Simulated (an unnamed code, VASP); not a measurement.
# Two plane-wave programs on GaSb

INCAR

```
SYSTEM = GaSb
PREC     = Accurate       ! precision mode
ENCUT    = 400            ! plane-wave cutoff, eV
EDIFF    = 1E-6           ! SCF threshold, eV
ISMEAR   = 0              ! smearing method
SIGMA    = 0.05           ! smearing width, eV
LREAL    = .False.        ! projectors in reciprocal space
LASPH    = .True.         ! aspherical terms in the spheres
NELM     = 120            ! most SCF steps
ALGO     = Normal         ! electronic algorithm
ISIF     = 2              ! what is computed and relaxed
LWAVE    = .False.        ! write WAVECAR
LCHARG   = .False.        ! write CHGCAR
LDIPOL   = .True.       
IDIPOL   = 3            
DIPOL    = 0.5 0.5 0.368
GGA      = PE             ! functional
IVDW     = 12             ! dispersion correction
NBANDS   = 26             ! bands
GGA_COMPAT= .False.      
NELMDL   = -8
```

Contents of KPOINTS:

```
regular mesh
0
Gamma
  6 6 1
  0 0 0
```

File POSCAR:

```
GaSb
1.0
    4.3491655207      0.0000000000      0.0000000000
   -2.1745827604      3.7664878262      0.0000000000
    0.0000000000      0.0000000000     18.9102906451
Ga Sb
2 2
Direct
    0.3333333333      0.6666666667      0.2752546442
    1.5555555556     -0.5555555556      0.4976280281
    0.6666666667      0.3333333333      0.2379656709
    1.2222222222     -0.2222222222      0.4603390549
```

Input for the unnamed code:

```yaml
crystal:
  lattice:
    - [4.3491655207, 0.0, 0.0]
    - [-2.1745827604, 3.7664878262, 0.0]
    - [0.0, 0.0, 18.9102906451]
  atoms:
    - { symbol: Ga, position: [0.3333333333, 0.6666666667, 0.2752546442] }
    - { symbol: Sb, position: [0.6666666667, 0.3333333333, 0.2379656709] }
    - { symbol: Ga, position: [1.5555555556, -0.5555555556, 0.4976280281] }
    - { symbol: Sb, position: [1.2222222222, -0.2222222222, 0.4603390549] }
basis:
  ecutwfc: 420
kpoints:
  mp_grid: { grid: [6, 6, 1] }
hamiltonian:
  xc: pbe
  pseudopotentials: { kind: paw, paw: { folder: soft_1 } }
  dispersion: d3bj
scf:
  occupations: { method: gaussian, width: 0.05 }
output:
  forces: true
  eigenvalues: true
efield:
  axis: 3
  dipole_correction: true
  ramp_width: 0.04
```

Alike in both runs: task single point; functional PBE; dispersion D3(BJ); k mesh 6 × 6 × 1; occupations gaussian, width 0.05 eV; no spin polarisation.

|  | VASP | unnamed code |
| --- | --- | --- |
| version | VASP 6.6.1 | unnamed code |
| potentials or method | VASP PAW PBE potentials, release 64 (Ga_d, Sb) | scalar-relativistic, plane waves, PAW |
| plane-wave cutoff (eV) | 400 | 420 |
| valence electrons in the cell | 36 | 56 |

The unnamed code gave:

- gap on the k mesh at the Fermi level (eV): 0.26
- least direct gap on the mesh (eV): 0.26
- rms of the force components (eV/Å): 0.105

**Question.** Estimate VASP's values.

**Answer.** gap on the k mesh at the Fermi level (eV): 0.25; least direct gap on the mesh (eV): 0.25; rms of the force components (eV/Å): 0.113.

VASP's potentials hold 36 valence electrons a cell and the unnamed code's 56, so a difference there can come from the potentials and not from the codes.

Spin-orbit coupling is off throughout.

Time and hardware:

- unnamed code: 17 s of wall time on 1 thread of an Arm Neoverse V1, started by `dft run input.yaml --threads 1 --pin off --max-ram 3072MiB --backend cpu --events-out ev --progress --plain --runs-dir out`.

Each run was timed once on a host shared with other jobs, which can slow it. A time includes anything else that the run computed. The unnamed code was a development build.
